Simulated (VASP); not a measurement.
# AlNi3 (Cm) in VASP: single point with PBE

Aim: the single point of AlNi3 with PBE.

Program: VASP 6.6.1. These are calculated values, not measurements. Logs are shortened: lines on timing, memory, paths and dates and some standing lists are left out, and cuts for length are marked.

## Step 1: The cell of the first run

It takes space group Cm (No. 8, monoclinic). Conventional cell: a = 5.044 Å, b = 5.044 Å, c = 10.733 Å, α = 90.00°, β = 94.49°, γ = 90.00°. Al (site symmetry m) has 10 Ni at 2.22 to 2.52 Å within 2.9 Å. Al (site symmetry m) has 12 Ni at 2.52 Å within 3.3 Å. Within 3.3 Å of Al (site symmetry m) lie 12 Ni at 2.52 Å. Within 3.3 Å of Ni (site symmetry m) lie 8 Ni at 2.52 Å and 4 Al at 2.52 Å. Ni (site symmetry m) has 8 Ni at 2.52 Å and 4 Al at 2.52 Å within 3.3 Å. Within 2.9 Å of Ni (site symmetry m) lie 6 Ni at 2.22 to 2.52 Å and 4 Al at 2.52 Å. Ni (site symmetry 1) has 3 Al at 2.22 to 2.52 Å and 7 Ni at 2.22 to 2.52 Å within 2.9 Å. Within 3.3 Å of Ni (site symmetry 1) lie 8 Ni at 2.52 Å and 4 Al at 2.52 Å.

## Step 2: Single point, PBE, collinear spin, ferromagnetic start (the part above a cut slid along it)

File INCAR:

```
SYSTEM = AlNi3
  ALGO = Normal
  EDIFF = 1E-7
  ENCUT = 520
  GGA = PE
  ISIF = 2
  ISMEAR = 0
  ISPIN = 2
  KPAR = 8
  LASPH = .True.
  LCHARG = .False.
  LMAXMIX = 4
  LORBIT = 11
  LREAL = .False.
  LWAVE = .False.
  MAGMOM = 0 0 0 0.3 0.3 0.3 0.3 0.3 0.3 0.3 0.3 0.3
  NBANDS = 66
  NELM = 150
  PREC = Accurate
  SIGMA = 0.15
```

File KPOINTS:

```
k-points
0
Gamma
  13 13 5
  0 0 0
```

File POSCAR:

```
AlNi3
1.0
    0.0000000000     -3.5666788189      0.0000000000
    0.0000000000      0.0000000000     -3.5666788189
   10.7000364566     -0.5945653591      0.5945653591
Al Ni
3 9
Direct
   -0.1528055550      0.1528055550      0.9166500000
   -0.0416722217      0.0416722217      0.2499833333
   -0.0972388883      0.0972388883      0.5833166667
    0.4583277783      0.5416722217      0.2499833333
    0.4027611117      0.5972388883      0.5833166667
    0.3471944450      0.6528055550      0.9166500000
   -0.0138888883      0.5138888883      0.0833166667
   -0.0694555550      0.5694555550      0.4166500000
   -0.1250222217      0.6250222217      0.7499833333
    0.4861111117      0.0138888883      0.0833166667
    0.4305444450      0.0694555550      0.4166500000
    0.3749777783      0.1250222217      0.7499833333
```

Potentials or basis: VASP PAW PBE potentials, release 64 (Al, Ni).

Launch:

```sh
> cat potpaw_PBE.64/Al/POTCAR potpaw_PBE.64/Ni/POTCAR > POTCAR
> mpirun -np 8 vasp_std > vasp.out
```

OUTCAR:

```text
SYSTEM = AlNi3
   EDIFF = 1E-7
   ENCUT = 520
   GGA = PE
   ISIF = 2
   ISMEAR = 0
   ISPIN = 2
   LASPH = .True.
   LORBIT = 11
   LREAL = .False.
   NELM = 150
   PREC = Accurate

 ion  position               nearest neighbor table
   1  0.847  0.153  0.917-   7 2.22  10 2.22   6 2.52   6 2.52   6 2.52   6 2.52  12 2.52   9 2.52
                             9 2.52  12 2.52   7 3.03  10 3.03
   2  0.958  0.042  0.250-   7 2.52  10 2.52  10 2.52   7 2.52   4 2.52   4 2.52   4 2.52   4 2.52
                            11 2.52   8 2.52  11 2.52   8 2.52
   3  0.903  0.097  0.583-   9 2.52  12 2.52   9 2.52  12 2.52   5 2.52   5 2.52   5 2.52   5 2.52
                             8 2.52  11 2.52   8 2.52  11 2.52
   4  0.458  0.542  0.250-   7 2.52  10 2.52   7 2.52  10 2.52   2 2.52   2 2.52   2 2.52   2 2.52
                             8 2.52  11 2.52  11 2.52   8 2.52
   5  0.403  0.597  0.583-   9 2.52  12 2.52  12 2.52   9 2.52   3 2.52   3 2.52   3 2.52   3 2.52
                            11 2.52   8 2.52   8 2.52  11 2.52
   6  0.347  0.653  0.917-   7 2.22  10 2.22   1 2.52   1 2.52   1 2.52   1 2.52   9 2.52  12 2.52
                             9 2.52  12 2.52  10 3.03   7 3.03
   7  0.986  0.514  0.083-   1 2.22   6 2.22   4 2.52   2 2.52   2 2.52   4 2.52  10 2.52  10 2.52
                            10 2.52  10 2.52   1 3.03   6 3.03
   8  0.931  0.569  0.417-  11 2.52  11 2.52  11 2.52  11 2.52   2 2.52   4 2.52   3 2.52   5 2.52
                             2 2.52   4 2.52   3 2.52   5 2.52
   9  0.875  0.625  0.750-   3 2.52   5 2.52   5 2.52   3 2.52  12 2.52  12 2.52  12 2.52  12 2.52
                             1 2.52   6 2.52   1 2.52   6 2.52
  10  0.486  0.014  0.083-   1 2.22   6 2.22   4 2.52   2 2.52   4 2.52   2 2.52   7 2.52   7 2.52
                             7 2.52   7 2.52   6 3.03   1 3.03
  11  0.431  0.069  0.417-   8 2.52   8 2.52   8 2.52   8 2.52   4 2.52   2 2.52   5 2.52   3 2.52
                             2 2.52   4 2.52   3 2.52   5 2.52
  12  0.375  0.125  0.750-   3 2.52   5 2.52   3 2.52   5 2.52   9 2.52   9 2.52   9 2.52   9 2.52
                             6 2.52   1 2.52   1 2.52   6 2.52

  LATTYP: Found a base centered monoclinic cell.
 ALAT       =     5.0440455583
 B/A-ratio  =     1.0000000000
 C/A-ratio  =     2.1278601669
 COS(beta)  =    -0.0783416141

  Lattice vectors:

 A1 = (   0.0000000000,   0.0000000000,  -3.5666788189)
 A2 = (   0.0000000000,   3.5666788189,   0.0000000000)
 A3 = (  10.7000364566,  -0.5945653591,   0.5945653591)

Analysis of symmetry for initial positions (statically):
=====================================================================
 Subroutine PRICEL returns:
 Original cell was already a primitive cell.

 Routine SETGRP: Setting up the symmetry group for a
 base centered monoclinic supercell.

 Subroutine GETGRP returns: Found  2 space group operations
 (whereof  2 operations were pure point group operations)
 out of a pool of  4 trial point group operations.

The static configuration has the point symmetry C_1h.

Analysis of symmetry for dynamics (positions and initial velocities):
=====================================================================
 Subroutine PRICEL returns:
 Original cell was already a primitive cell.

 Routine SETGRP: Setting up the symmetry group for a
 base centered monoclinic supercell.

 Subroutine GETGRP returns: Found  2 space group operations
 (whereof  2 operations were pure point group operations)
 out of a pool of  4 trial point group operations.

The dynamic configuration has the point symmetry C_1h.

Analysis of structural, dynamic, and magnetic symmetry:
=====================================================================
 Subroutine PRICEL returns:
 Original cell was already a primitive cell.

 Routine SETGRP: Setting up the symmetry group for a
 base centered monoclinic supercell.

 Subroutine GETGRP returns: Found  2 space group operations
 (whereof  2 operations were pure point group operations)
 out of a pool of  4 trial point group operations.

The overall configuration has the point symmetry C_1h.

 Subroutine INISYM returns: Found  2 space group operations
 (whereof  2 operations are pure point group operations),
 and found     1 'primitive' translations

----------------------------------------------------------------------------------------

                                     Primitive cell

  volume of cell :     136.1173

  direct lattice vectors                    reciprocal lattice vectors
     0.000000000 -3.566678819  0.000000000    -0.015579386 -0.280372876  0.000000000
     0.000000000  0.000000000 -3.566678819     0.015579386  0.000000000 -0.280372876
    10.700036457 -0.594565359  0.594565359     0.093457626  0.000000000  0.000000000

  length of vectors
     3.566678819  3.566678819 10.733023624     0.280805390  0.280805390  0.093457626

  position of ions in fractional coordinates (direct lattice)
     0.847194445  0.152805555  0.916650000
     0.958327778  0.041672222  0.249983333
     0.902761112  0.097238888  0.583316667
     0.458327778  0.541672222  0.249983333
     0.402761112  0.597238888  0.583316667
     0.347194445  0.652805555  0.916650000
     0.986111112  0.513888888  0.083316667
     0.930544445  0.569455555  0.416650000
     0.874977778  0.625022222  0.749983333
     0.486111112  0.013888888  0.083316667
     0.430544445  0.069455555  0.416650000
     0.374977778  0.125022222  0.749983333

  ion indices of the primitive-cell ions
[... 74 lines left out ...]
   NGXF,Y,Z  is equivalent  to a cutoff of  26.10, 26.10, 24.78 a.u.
 SYSTEM =  AlNi3
   PREC   = accura    normal or accurate (medium, high low for compatibility)
   ISTART =      0    job   : 0-new  1-cont  2-samecut
   ICHARG =      2    charge: 1-file 2-atom 10-const
   ISPIN  =      2    spin polarized calculation?
   LNONCOLLINEAR =      F non collinear calculations
   LSORBIT =      F    spin-orbit coupling
   LASPH  =      T    aspherical Exc in radial PAW
   ENCUT  =  520.0 eV  38.22 Ry    6.18 a.u.   6.63  6.63 19.96*2*pi/ulx,y,z
   NELM   =    150;   NELMIN=  2; NELMDL= -5     # of ELM steps
   EDIFF  = 0.1E-06   stopping-criterion for ELM
   LREAL  =      F    real-space projection
   EDIFFG = 0.1E-05   stopping-criterion for IOM
   NSW    =      0    number of steps for IOM
   IBRION =     -1    ionic relax: 0-MD 1-quasi-New 2-CG
   NFREE  =      0    steps in history (QN), initial steepest desc. (CG)
   ISIF   =      2    stress and relaxation
   ISYM   =      2    0-nonsym 1-usesym 2-fastsym
   POTIM  = 0.5000    time-step for ionic-motion
   TEBEG  =    0.0;   TEEND  =   0.0 temperature during run
   PSTRESS=    0.0 pullay stress
   NELECT =      99.0000    total number of electrons
   NUPDOWN=      -1.0000    fix difference up-down
   EMIN   =  10.00;   EMAX   =-10.00  energy-range for DOS
   EFERMI =   0.00;   METHOD = LEGACY
   ISMEAR =     0;   SIGMA  =   0.15  broadening in eV -4-tet -1-fermi 0-gaus
   EFERMI_NEDOS =   21; number of points for ismear=-14 and -15
   IALGO  =     38    algorithm
   IMIX   =      4    mixing-type and parameters
     AMIX     =   0.40;   BMIX     =  1.00
     AMIX_MAG =   1.60;   BMIX_MAG =  1.00
  volume/ion in A,a.u.               =      11.34        76.55
  Fermi-wavevector in a.u.,A,eV,Ry     =   1.472252  2.782153 29.490979  2.167526
  Thomas-Fermi vector in A             =   2.587289
   LORBIT       =     11    0 simple, 1 ext, 2 COOP (PROOUT), +10 PAW based schemes
   GGA     = PE    functional components
   LHFCALC =     F    Hartree Fock is set to
   AEXX    =    0.0000 exact exchange contribution
   IVDW    =     0    specifies the selected vdW correction
   LEPSILON=     F    determine dielectric tensor
   LRPA    =     F    only Hartree local field effects (RPA)
 spin polarized calculation
 Gauss-broadening in eV      SIGMA  =   0.15
  energy-cutoff  :      520.00
  volume of cell :      136.12
 maximum number of plane-waves:      3700
   NGX = 13   NGY = 13   NGZ = 39

 number of electron      98.9999999 magnetization       0.0005431

 number of electron      98.9999999 magnetization      -0.0002239

 Free energy of the ion-electron system (eV)
  ---------------------------------------------------
  ext. energy  EPLUGINS =         0.00000000
  ---------------------------------------------------
  free energy    TOTEN  =       -64.53318328 eV

  energy without entropy =      -64.36511005  energy(sigma->0) =      -64.44914666

 E-fermi :   9.4225     XC(G=0): -12.6405

 val. band max:        9.4217698732   @ k =   0.3846   0.0000   0.4000
 cond. band min:       9.4226271465   @ k =   0.1538   0.0769   0.2000
 fundamental gap:      0.0008572733
 Fermi energy:         9.4224835180

 spin component 1

 k-point     1 :       0.0000    0.0000    0.0000
  band No.  band energies     occupation
      1      -0.4890      1.00000
      2       0.8032      1.00000
      3       0.8397      1.00000
      4       4.2138      1.00000
      5       4.2639      1.00000
      6       5.2161      1.00000
[... 1525 lines left out ...]
     60      14.8177      0.00000
     61      15.0129      0.00000

 [... further k-points ...]

 spin component 2

 k-point     1 :       0.0000    0.0000    0.0000
  band No.  band energies     occupation
      1      -0.4891      1.00000
      2       0.8032      1.00000
      3       0.8396      1.00000
      4       4.2138      1.00000
      5       4.2639      1.00000
      6       5.2160      1.00000
[... 1525 lines left out ...]
     60      14.8176      0.00000
     61      15.0129      0.00000

 [... further k-points ...]

 [bands above 61 left out]

------------------------ aborting loop because EDIFF is reached ----------------------------------------

  FORCE on cell =-STRESS in cart. coord.  units (eV):
  Direction    XX          YY          ZZ          XY          YZ          ZX
  --------------------------------------------------------------------------------------
  -------------------------------------------------------------------------------------
  Total        7.3273184      1.1951566      1.1951566      2.8377622      1.8886638     -2.8377619
  in kB       86.2466799     14.0676686     14.0676686     33.4020649     22.2306410    -33.4020619
  external PRESSURE =      38.1273390 kB  Pullay stress =       0.0000000 kB

 VOLUME and BASIS-vectors are now :
 -----------------------------------------------------------------------------
  energy-cutoff  :      520.00
  volume of cell :      136.12
      direct lattice vectors                 reciprocal lattice vectors
     0.000000000 -3.566678819  0.000000000    -0.015579386 -0.280372876  0.000000000
     0.000000000  0.000000000 -3.566678819     0.015579386  0.000000000 -0.280372876
    10.700036457 -0.594565359  0.594565359     0.093457626  0.000000000  0.000000000

 POSITION                                       TOTAL-FORCE (eV/Angst)
 -----------------------------------------------------------------------------------
      9.80819     -3.56668     -0.00000        -1.995267     -0.567314      0.567314
      2.67483     -3.56668     -0.00000         0.123261      0.069202     -0.069202
      6.24151     -3.56668      0.00000        -0.028960      0.008855     -0.008855
      2.67483     -1.78334     -1.78334         0.098734      0.039713     -0.039713
      6.24151     -1.78334     -1.78334         0.022380     -0.017695      0.017695
      9.80819     -1.78334     -1.78334        -1.978523     -0.648612      0.648612
      0.89149     -3.56668     -1.78334         1.909954      0.534786     -0.604847
      4.45817     -3.56668     -1.78334        -0.018602      0.024336      0.004079
      8.02485     -3.56668     -1.78334        -0.012165     -0.062930     -0.018892
      0.89149     -1.78334      0.00000         1.909954      0.604847     -0.534786
      4.45817     -1.78334     -0.00000        -0.018602     -0.004079     -0.024336
      8.02485     -1.78334     -0.00000        -0.012165      0.018892      0.062930
 -----------------------------------------------------------------------------------
    total drift:                                0.000397      0.000376     -0.000375

  FREE ENERGIE OF THE ION-ELECTRON SYSTEM (eV)
  ---------------------------------------------------
  free  energy   TOTEN  =       -64.5331832793 eV

  energy  without entropy=      -64.3651100503  energy(sigma->0) =      -64.44914666

 total charge

# of ion       s       p       d       tot
------------------------------------------
    1        0.427   0.409   0.000   0.835
    2        0.408   0.391   0.000   0.799
    3        0.407   0.390   0.000   0.798
    4        0.489   0.505   8.392   9.386
    5        0.490   0.511   8.381   9.381
    6        0.525   0.518   8.416   9.459
    7        0.517   0.515   8.430   9.462
    8        0.489   0.510   8.382   9.381
    9        0.490   0.509   8.384   9.383
   10        0.517   0.515   8.430   9.462
   11        0.489   0.510   8.382   9.381
   12        0.490   0.509   8.384   9.383
--------------------------------------------------
tot          5.739   5.791  75.581  87.110

 magnetization (x)

# of ion       s       p       d       tot
------------------------------------------
    1       -0.000  -0.000   0.000  -0.000
    2       -0.000  -0.000   0.000  -0.000
    3        0.000   0.000   0.000   0.000
    4       -0.000  -0.000  -0.000  -0.000
    5       -0.000   0.000  -0.000  -0.000
    6       -0.000  -0.000   0.000   0.000
    7       -0.000  -0.000  -0.000  -0.000
    8       -0.000  -0.000  -0.000  -0.000
    9       -0.000   0.000   0.000   0.000
   10       -0.000  -0.000  -0.000  -0.000
   11       -0.000  -0.000  -0.000  -0.000
   12       -0.000   0.000   0.000   0.000
--------------------------------------------------
tot         -0.000  -0.000  -0.000  -0.000
```

Run time: 23 min. Hardware: 8 MPI ranks of Intel Xeon Platinum 8488C (Sapphire Rapids), shared host; peak memory 2.3 GiB.

Results:

```yaml
Free_energy: -64.5332 eV
Pressure: 3.8 GPa
Largest_force: 2.181 eV/Å
Net_moment: 0.00 μB per cell
Valence_electrons_inside_the_program's_atomic_spheres: Al 0.83, 0.80 (each value once); Ni 9.39, 9.38, 9.46 (each value once)
```

Forces in eV/Å, atoms in the order of the input:
```
Al  -1.995 -0.567  0.567
Al   0.123  0.069 -0.069
Al  -0.029  0.009 -0.009
Ni   0.099  0.040 -0.040
Ni   0.022 -0.018  0.018
Ni  -1.979 -0.649  0.649
Ni   1.910  0.535 -0.605
Ni  -0.019  0.024  0.004
Ni  -0.012 -0.063 -0.019
Ni   1.910  0.605 -0.535
Ni  -0.019 -0.004 -0.024
Ni  -0.012  0.019  0.063
```

Caveat: the cell differs from its parent crystal (the part above a cut slid along it); the stress differs along the axes, from 1 to 9 GPa; forces of over 1 eV/Å act on the atoms, so gaps and moduli don't describe the material at rest.
